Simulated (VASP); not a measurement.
Here is a VASP 6.6.1 calculation.

The input INCAR:

```
SYSTEM = Ge
  PREC = Accurate
  ENCUT = 500
  EDIFF = 1E-6
  ISMEAR = 0
  SIGMA = 0.1
  LREAL = .False.
  LASPH = .True.
  NELM = 120
  ALGO = Normal
  ISIF = 2
  LWAVE = .False.
  LCHARG = .False.
  GGA = PE
  NBANDS = 21
  GGA_COMPAT = .False.
```

File KPOINTS:

```
Automatic mesh
0
Gamma
  12 12 12
  0 0 0
```

POSCAR

```
Ge
1.0
    0.0000000000      2.8806269758      2.8806269758
    2.8806269758      0.0000000000      2.8806269758
    2.8806269758      2.8806269758      0.0000000000
Ge
2
Direct
    0.0000000000      0.0000000000      0.0000000000
    0.2500000000      0.2500000000      0.2500000000
```

Potentials or basis: VASP PAW PBE potentials, release 64 (Ge_d).

Launch:

```bash
$ cat potpaw_PBE.64/Ge_d/POTCAR > POTCAR
$ mpirun -np 1 vasp_std > vasp.out
```

(1) Estimate the pressure.

(2) What does it give for the band gap on the k mesh?

Results:

(1) -0.1 GPa.

(2) zero (filled and empty bands touch).

Caveat: semilocal functionals underestimate gaps, and a narrow one can read as zero.

Time and hardware: the PBE single point behind this (2 atoms in its input) took 66 s of wall time on one MPI rank of Intel Xeon 8481C. The host was shared with other jobs, which can slow a run.
